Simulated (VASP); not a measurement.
**AlFe (CsCl type): single point with PBE**

Crystal: AlFe (CsCl type).

```
Fe Al
1.0
     2.87000    0.00000    0.00000
     0.00000    2.87000    0.00000
     0.00000    0.00000    2.87000
Fe Al
1 1
Direct
  0.00697 0.00000 0.00000
  0.50000 0.50000 0.50000
```

| Item | Value |
| --- | --- |
| Program | VASP 6.6.1 |
| Task | single point |
| Functional | PBE |
| Potentials or basis | VASP PAW PBE potentials, release 64 (Fe, Al) |
| Cutoff | 600 eV |
| k mesh | 8 × 8 × 8 |
| Occupations | fermi-dirac, width 0.1 eV |
| Spin | no spin polarisation |
| Dipole correction | no |
| Further INCAR settings | ALGO = Normal; EDIFF = 1e-06; NBANDS = 12 |

```yaml
Pressure: 0.4 GPa
Largest_force: 0.162 eV/Å
Band_gap_on_the_k_mesh: zero (an odd number of electrons rules out a gap without spin polarisation)
```

Forces on the atoms (eV/Å):
```
Fe  -0.162  0.000  0.000
Al   0.162  0.000  0.000
```

Levels at points of the mesh, in eV from the Fermi level:
```csv
k point,band 2,band 3,band 4,band 5,band 6,band 7,band 8,band 9,band 10,band 11
"(0.00, 0.00, 0.00)",-2.22,-2.22,0.15,0.15,0.15,6.51,6.51,6.51,9.49,9.49
"(0.50, 0.00, 0.00)",-5.89,-1.56,-0.86,-0.86,0.27,1.27,8.79,11.24,11.24,12.17
"(0.00, 0.50, 0.00)",-5.89,-1.56,-0.86,-0.86,0.27,1.27,8.79,11.24,11.24,12.17
"(0.50, 0.50, 0.00)",-2.28,-2.01,-2.01,-0.61,-0.61,0.84,3.55,4.44,12.98,16.24
"(0.00, 0.50, 0.50)",-2.28,-2.01,-2.01,-0.61,-0.61,0.84,3.54,4.44,12.98,16.19
"(0.50, 0.50, 0.50)",-3.32,-3.32,0.88,0.88,3.12,3.12,3.12,4.39,6.25,6.25
```

Wall time 19 s on 1 thread of AMD EPYC 7R43 64-Core Processor (Zen 3) (shared host), peak memory 0.12 GiB.

Caveat: the run has no spin polarisation. Spin polarisation is off, so any magnetic state and its effect on volume and gap are missing.
